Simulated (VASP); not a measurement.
A run of VASP 6.6.1:

The input INCAR:

```
SYSTEM = Be3C
PREC = Accurate ; ENCUT = 600
EDIFF = 1E-7 ; ISMEAR = 0
SIGMA = 0.1 ; LREAL = .FALSE.
LASPH = .TRUE. ; NELM = 120
ALGO = Normal ; ISIF = 3
LWAVE = .FALSE. ; LCHARG = .FALSE.
GGA = PE ; IBRION = 2
NSW = 90 ; EDIFFG = -0.04
GGA_COMPAT = .FALSE. ; NELMIN = 4
```

The input KPOINTS:

```
regular mesh
0
G
  6 6 6
  0 0 0
```

The input POSCAR:

```
Be3C
1.0
    0.0000000000      2.5872226272      2.5872226272
    2.5872226272      0.0000000000      2.5872226272
    2.5872226272      2.5872226272      0.0000000000
Be C
3 1
Direct
    0.5000000000      0.5000000000      0.5000000000
    0.2500000000      0.2500000000      0.2500000000
    0.7500000000      0.7500000000      0.7500000000
    0.0000000000      0.0000000000      0.0000000000
```

Potentials or basis: VASP PAW PBE potentials, release 64 (Be, C).

The run is started by

```bash
$ cat potpaw_PBE.64/Be/POTCAR potpaw_PBE.64/C/POTCAR > POTCAR
$ mpirun -np 1 vasp_std > vasp.out
```

Hardware: 1 thread of Intel Xeon 8481C, on a shared host.

Task: How long does it take, and how much memory?

Result: It took 30 s on 1 thread of Intel Xeon 8481C, with other jobs on the host, peak memory 0.16 GiB. Counts: scf iterations 30, k points 16, ion steps 3.
